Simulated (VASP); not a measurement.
# HfGa2Te3 (P-4m2) in VASP: relaxation of cell and atoms with PBE

Aim: the relaxation of cell and atoms of HfGa2Te3 with PBE.

All numbers are computed with VASP 6.6.1; they aren't measurements. Logs are shortened: lines on timing, memory, paths and dates and some standing lists are left out, and cuts for length are marked.

### 1 The cell of the first run

It takes space group P-4m2 (No. 115, tetragonal). Conventional cell: a = 4.069 Å, b = 4.069 Å, c = 9.159 Å, α = 90.00°, β = 90.00°, γ = 90.00°. Within 3.9 Å of Hf (site symmetry -4m2) lie 8 Te at 2.88 to 3.80 Å and 4 Ga at 3.39 Å. Ga (site symmetry 2mm) has 7 Te at 2.92 to 3.39 Å and 2 Hf at 3.39 Å within 3.8 Å. Within 4.1 Å of Te (site symmetry 2mm) lie 5 Ga at 2.92 to 3.24 Å and 2 Hf at 3.80 Å and 10 Te at 3.80 to 4.07 Å. Te (site symmetry -4m2) has 4 Hf at 2.88 Å and 4 Ga at 3.39 Å and 4 Te at 3.80 Å within 3.9 Å.

The cell was generated, and may not be a known phase.

### 2 Relaxation of cell and atoms, PBE

INCAR

```
PREC     = Accurate       # precision mode
ENCUT    = 600            # plane-wave cutoff, eV
EDIFF    = 1E-6           # SCF threshold, eV
ISMEAR   = 0              # smearing method
SIGMA    = 0.1            # smearing width, eV
LREAL    = False          # projectors in reciprocal space
LASPH    = True           # aspherical terms in the spheres
NELM     = 60             # most SCF steps
ALGO     = Normal         # electronic algorithm
ISIF     = 3              # what is computed and relaxed
LWAVE    = False          # write WAVECAR
LCHARG   = False          # write CHGCAR
GGA      = PE             # functional
IBRION   = 2              # ionic algorithm
NSW      = 100            # ionic steps
EDIFFG   = -0.01          # ionic threshold
```

KPOINTS

```
Automatic mesh
0
Gamma
  10 10 4
```

POSCAR

```
HfGa2Te3
1.0
    4.0689240815      0.0000000000      0.0000000000
    0.0000000000      4.0689240815      0.0000000000
    0.0000000000      0.0000000000      9.1592270925
Hf Ga Te
1 2 3
Direct
    0.5000000000      0.5000000000      0.0000000000
    0.5000000000      0.0000000000      0.7043093932
    0.0000000000      0.5000000000      0.2956906068
    0.5000000000      0.0000000000      0.3505682271
    0.0000000000      0.5000000000      0.6494317729
    0.0000000000      0.0000000000      0.0000000000
```

Potentials or basis: VASP PAW PBE potentials, release 64 (Hf_pv, Ga_d, Te).

On the command line:

```console
$ cat potpaw_PBE.64/Hf_pv/POTCAR potpaw_PBE.64/Ga_d/POTCAR potpaw_PBE.64/Te/POTCAR > POTCAR
$ mpirun -np 1 vasp_std > vasp.out
```

OUTCAR:

```text
PREC = Accurate
   ENCUT = 600
   EDIFF = 1E-6
   ISMEAR = 0
   LREAL = False
   LASPH = True
   NELM = 60
   ISIF = 3
   GGA = PE
   IBRION = 2
   NSW = 100
   EDIFFG = -0.01

 ion  position               nearest neighbor table
   1  0.500  0.500  0.000-   6 2.88   6 2.88   6 2.88   6 2.88   3 3.39   3 3.39   2 3.39   2 3.39

   2  0.500  0.000  0.704-   5 2.92   5 2.92   5 2.92   5 2.92   4 3.24   1 3.39   1 3.39
   3  0.000  0.500  0.296-   4 2.92   4 2.92   4 2.92   4 2.92   5 3.24   1 3.39   1 3.39
   4  0.500  0.000  0.351-   3 2.92   3 2.92   3 2.92   3 2.92   2 3.24
   5  0.000  0.500  0.649-   2 2.92   2 2.92   2 2.92   2 2.92   3 3.24
   6  0.000  0.000  0.000-   1 2.88   1 2.88   1 2.88   1 2.88

  LATTYP: Found a simple tetragonal cell.
 ALAT       =     4.0689240815
 C/A-ratio  =     2.2510194118

  Lattice vectors:

 A1 = (   4.0689240815,   0.0000000000,   0.0000000000)
 A2 = (   0.0000000000,   4.0689240815,   0.0000000000)
 A3 = (   0.0000000000,   0.0000000000,   9.1592270925)

Analysis of symmetry for initial positions (statically):
=====================================================================
 Subroutine PRICEL returns:
 Original cell was already a primitive cell.

 Routine SETGRP: Setting up the symmetry group for a
 simple tetragonal supercell.

 Subroutine GETGRP returns: Found  8 space group operations
 (whereof  8 operations were pure point group operations)
 out of a pool of 16 trial point group operations.

The static configuration has the point symmetry D_2d.

Analysis of symmetry for dynamics (positions and initial velocities):
=====================================================================
 Subroutine PRICEL returns:
 Original cell was already a primitive cell.

 Routine SETGRP: Setting up the symmetry group for a
 simple tetragonal supercell.

 Subroutine GETGRP returns: Found  8 space group operations
 (whereof  8 operations were pure point group operations)
 out of a pool of 16 trial point group operations.

The dynamic configuration has the point symmetry D_2d.

 Subroutine INISYM returns: Found  8 space group operations
 (whereof  8 operations are pure point group operations),
 and found     1 'primitive' translations

----------------------------------------------------------------------------------------

                                     Primitive cell

  volume of cell :     151.6415

  direct lattice vectors                    reciprocal lattice vectors
     4.068924081  0.000000000  0.000000000     0.245765215  0.000000000  0.000000000
     0.000000000  4.068924081  0.000000000     0.000000000  0.245765215  0.000000000
     0.000000000  0.000000000  9.159227093     0.000000000  0.000000000  0.109179518

  length of vectors
     4.068924081  4.068924081  9.159227093     0.245765215  0.245765215  0.109179518

  position of ions in fractional coordinates (direct lattice)
     0.500000000  0.500000000  0.000000000
     0.500000000  0.000000000  0.704309393
     0.000000000  0.500000000  0.295690607
     0.500000000  0.000000000  0.350568227
     0.000000000  0.500000000  0.649431773
     0.000000000  0.000000000  0.000000000

  ion indices of the primitive-cell ions
   primitive index   ion index
                 1           1
                 2           2
                 3           3
                 4           4
                 5           5
                 6           6

----------------------------------------------------------------------------------------

 KPOINTS: Automatic mesh

Automatic generation of k-mesh.
 Grid dimensions read from file:
 generate k-points for:   10   10    4

 Generating k-lattice:

  Cartesian coordinates                     Fractional coordinates (reciprocal lattice)
     0.024576521  0.000000000  0.000000000     0.100000000  0.000000000  0.000000000
     0.000000000  0.024576521  0.000000000     0.000000000  0.100000000  0.000000000
     0.000000000  0.000000000  0.027294880     0.000000000  0.000000000  0.250000000

  Length of vectors
     0.024576521  0.024576521  0.027294880

  Shift w.r.t. Gamma in fractional coordinates (k-lattice)
     0.000000000  0.000000000  0.000000000

 Subroutine IBZKPT returns following result:
 ===========================================

 Found     63 irreducible k-points:

 Following reciprocal coordinates:
            Coordinates               Weight
  0.000000  0.000000  0.000000      1.000000
  0.100000  0.000000  0.000000      4.000000
  0.200000  0.000000  0.000000      4.000000
  0.300000  0.000000  0.000000      4.000000
  0.400000  0.000000  0.000000      4.000000
  0.500000  0.000000  0.000000      2.000000
[... 16 lines left out ...]
  0.100000  0.000000  0.250000      8.000000
  0.200000  0.000000  0.250000      8.000000
 [... further k-points ...]
   k-points           NKPTS =     63   k-points in BZ     NKDIM =     63   number of bands    NBANDS=     32
   number of dos      NEDOS =    301   number of ions     NIONS =      6
   total plane-waves  NPLWV = 103680
   dimension x,y,z NGX =    36 NGY =   36 NGZ =   80
   dimension x,y,z NGXF=    72 NGYF=   72 NGZF=  160
   ions per type =               1   2   3
   NGX,Y,Z   is equivalent  to a cutoff of  14.71, 14.71, 14.52 a.u.
   NGXF,Y,Z  is equivalent  to a cutoff of  29.42, 29.42, 29.04 a.u.
 SYSTEM =  unknown system
   PREC   = accura    normal or accurate (medium, high low for compatibility)
   ISTART =      0    job   : 0-new  1-cont  2-samecut
   ICHARG =      2    charge: 1-file 2-atom 10-const
   ISPIN  =      1    spin polarized calculation?
   LNONCOLLINEAR =      F non collinear calculations
   LSORBIT =      F    spin-orbit coupling
   LASPH  =      T    aspherical Exc in radial PAW
   ENCUT  =  600.0 eV  44.10 Ry    6.64 a.u.   8.13  8.13 18.29*2*pi/ulx,y,z
   NELM   =     60;   NELMIN=  2; NELMDL= -5     # of ELM steps
   EDIFF  = 0.1E-05   stopping-criterion for ELM
   LREAL  =      F    real-space projection
   EDIFFG = -.1E-01   stopping-criterion for IOM
   NSW    =    100    number of steps for IOM
   IBRION =      2    ionic relax: 0-MD 1-quasi-New 2-CG
   NFREE  =      1    steps in history (QN), initial steepest desc. (CG)
   ISIF   =      3    stress and relaxation
   ISYM   =      2    0-nonsym 1-usesym 2-fastsym
   POTIM  = 0.5000    time-step for ionic-motion
   TEBEG  =    0.0;   TEEND  =   0.0 temperature during run
   PSTRESS=    0.0 pullay stress
   NELECT =      54.0000    total number of electrons
   NUPDOWN=      -1.0000    fix difference up-down
   EMIN   =  10.00;   EMAX   =-10.00  energy-range for DOS
   EFERMI =   0.00;   METHOD = LEGACY
   ISMEAR =     0;   SIGMA  =   0.10  broadening in eV -4-tet -1-fermi 0-gaus
   EFERMI_NEDOS =   21; number of points for ismear=-14 and -15
   IALGO  =     38    algorithm
   IMIX   =      4    mixing-type and parameters
     AMIX     =   0.40;   BMIX     =  1.00
     AMIX_MAG =   1.60;   BMIX_MAG =  1.00
  volume/ion in A,a.u.               =      25.27       170.55
  Fermi-wavevector in a.u.,A,eV,Ry     =   1.160380  2.192799 18.319984  1.346481
  Thomas-Fermi vector in A             =   2.296963
   LORBIT       =      0    0 simple, 1 ext, 2 COOP (PROOUT), +10 PAW based schemes
   GGA     = PE    functional components
   LHFCALC =     F    Hartree Fock is set to
   AEXX    =    0.0000 exact exchange contribution
   IVDW    =     0    specifies the selected vdW correction
   LEPSILON=     F    determine dielectric tensor
   LRPA    =     F    only Hartree local field effects (RPA)
 conjugate gradient relaxation of ions
 non-spin polarized calculation
 Gauss-broadening in eV      SIGMA  =   0.10
  energy-cutoff  :      600.00
  volume of cell :      151.64
 maximum number of plane-waves:      5121
 NGX is ok and might be reduce to    36

--------------------------------------- Ionic step        1  -------------------------------------------

 number of electron      54.0000012 magnetization

 Free energy of the ion-electron system (eV)
  ---------------------------------------------------
  ext. energy  EPLUGINS =         0.00000000
  ---------------------------------------------------
  free energy    TOTEN  =       -25.39846542 eV

  energy without entropy =      -25.37589960  energy(sigma->0) =      -25.38718251

------------------------ aborting loop because EDIFF is reached ----------------------------------------

  FORCE on cell =-STRESS in cart. coord.  units (eV):
  Direction    XX          YY          ZZ          XY          YZ          ZX
  --------------------------------------------------------------------------------------
  -------------------------------------------------------------------------------------
  Total        0.5159893      0.5159893     -1.2713037      0.0000000     -0.0000000      0.0000000
  in kB        5.4517168      5.4517168    -13.4320373      0.0000000     -0.0000000      0.0000000
  external PRESSURE =      -0.8428679 kB  Pullay stress =       0.0000000 kB
[... 101 lines left out ...]
  FREE ENERGIE OF THE ION-ELECTRON SYSTEM (eV)
  ---------------------------------------------------
  free  energy   TOTEN  =       -25.4629117866 eV

  energy  without entropy=      -25.4458272159  energy(sigma->0) =      -25.45436950

[... ionic steps 4 to 13 ...]

--------------------------------------- Ionic step       14  -------------------------------------------

 number of electron      53.9999996 magnetization

------------------------ aborting loop because EDIFF is reached ----------------------------------------
[... 75 lines left out ...]
--------------------------------------- Ionic step       16  -------------------------------------------

 number of electron      53.9999995 magnetization

 Free energy of the ion-electron system (eV)
  ---------------------------------------------------
  ext. energy  EPLUGINS =         0.00000000
  ---------------------------------------------------
  free energy    TOTEN  =       -25.54801914 eV

  energy without entropy =      -25.53447729  energy(sigma->0) =      -25.54124822

 E-fermi :   6.9343     XC(G=0): -10.3450

 val. band max:        6.9311937273   @ k =   0.5000   0.4000   0.2500
 cond. band min:       6.9601514460   @ k =   0.0000   0.0000   0.5000
 fundamental gap:      0.0289577187
 Fermi energy:         6.9342986403

 k-point     1 :       0.0000    0.0000    0.0000
  band No.  band energies     occupation
      1     -25.5991      2.00000
      2     -25.5796      2.00000
      3     -25.5796      2.00000
      4      -7.8844      2.00000
      5      -7.8500      2.00000
      6      -7.8486      2.00000
[... 829 lines left out ...]
     31       8.3074      0.00000
     32       8.3149      0.00000

 [... further k-points ...]

------------------------ aborting loop because EDIFF is reached ----------------------------------------

  FORCE on cell =-STRESS in cart. coord.  units (eV):
  Direction    XX          YY          ZZ          XY          YZ          ZX
  --------------------------------------------------------------------------------------
  -------------------------------------------------------------------------------------
  Total        0.0308952      0.0308952     -0.0007560      0.0000000      0.0000000      0.0000000
  in kB        0.3328416      0.3328416     -0.0081443      0.0000000      0.0000000      0.0000000
  external PRESSURE =       0.2191796 kB  Pullay stress =       0.0000000 kB
[... 21 lines left out ...]
  FREE ENERGIE OF THE ION-ELECTRON SYSTEM (eV)
  ---------------------------------------------------
  free  energy   TOTEN  =       -25.5480191434 eV

  energy  without entropy=      -25.5344772936  energy(sigma->0) =      -25.54124822

 reached required accuracy - stopping structural energy minimisation
```

Run time: 72 min. Hardware: 1 thread of Intel Xeon 8259CL, shared host; peak memory 0.61 GiB.

Results:

```
Free energy                           : -25.5480 eV
Relaxed volume                        : 24.79 Å³/atom
Relaxed cell                          : a = 4.229 Å, b = 4.229 Å, c = 8.316 Å, α = 90.00°, β = 90.00°, γ = 90.00°
Space group after relaxing (to 0.1 Å) : P-4m2 (No. 115)
Energy gained by relaxing             : 24.9 meV/atom
Ionic steps                           : 16
Pressure after relaxing               : 0.0 GPa
Largest force after relaxing          : 0.004 eV/Å
Band gap on the k mesh                : zero (bands 27 and 28 overlap by 0.74 eV)
```

Forces on the atoms (eV/Å):
```
Hf   0.000  0.000  0.000
Ga   0.000  0.000 -0.004
Ga   0.000  0.000  0.004
Te   0.000  0.000  0.002
Te   0.000  0.000 -0.002
Te   0.000  0.000  0.000
```

The path:
```csv
step,energy change (eV),largest force (eV/Å),pressure (GPa),volume (Å³)
1,0.0000,0.0731,-0.08,151.64
2,-0.0174,0.0447,-0.24,151.34
3,-0.0644,0.1132,-0.51,150.31
4,-0.0808,0.3199,-0.07,147.67
5,-0.0926,0.1820,-0.48,149.15
6,-0.0954,0.2096,-0.42,148.66
7,-0.0979,0.2288,1.08,145.06
8,-0.1024,0.2184,0.42,146.63
9,-0.1214,0.1784,0.19,147.32
10,-0.1366,0.1199,-0.22,148.70
11,-0.1459,0.0440,0.61,147.25
12,-0.1469,0.0282,0.41,147.60
13,-0.1445,0.0482,-0.65,150.67
14,-0.1489,0.0370,-0.03,148.80
15,-0.1493,0.0252,-0.01,148.77
16,-0.1496,0.0038,0.02,148.72
```

Final structure:
```
Hf Ga Te
1.0
     4.22876    0.00000    0.00000
     0.00000    4.22876    0.00000
     0.00000    0.00000    8.31647
Hf Ga Te
1 2 3
Direct
  0.50000 0.50000 0.00000
  0.50000 0.00000 0.68965
  0.00000 0.50000 0.31035
  0.50000 0.00000 0.33634
  0.00000 0.50000 0.66366
  0.00000 0.00000 0.00000
```

Levels at points of the mesh, in eV from the Fermi level:
```tsv
k point	band 23	band 24	band 25	band 26	band 27	band 28	band 29	band 30	band 31	band 32
(0.00, 0.00, 0.00)	-2.36	-2.36	-2.01	-1.78	-1.78	-0.01	0.67	1.03	1.03	1.17
(0.50, 0.00, 0.00)	-2.12	-1.66	-1.16	0.03	0.04	0.06	0.62	0.85	1.32	1.69
(0.50, 0.50, 0.00)	-4.76	-4.11	-0.70	-0.55	-0.55	-0.52	-0.09	-0.09	0.75	1.48
(0.00, 0.00, 0.50)	-3.17	-1.14	-1.08	-1.02	-1.02	-0.01	0.03	0.17	0.61	0.61
(0.50, 0.00, 0.50)	-1.74	-1.26	-0.38	-0.24	-0.01	0.22	0.48	0.96	1.80	2.13
(0.50, 0.50, 0.50)	-3.47	-3.47	-3.00	-3.00	-1.65	-0.08	1.39	1.48	1.93	1.93
```

Caveat: spin-orbit coupling is left out, which moves the levels of the heavy elements.

The gap in the log of VASP goes by the Fermi energy; the results here count the filled bands.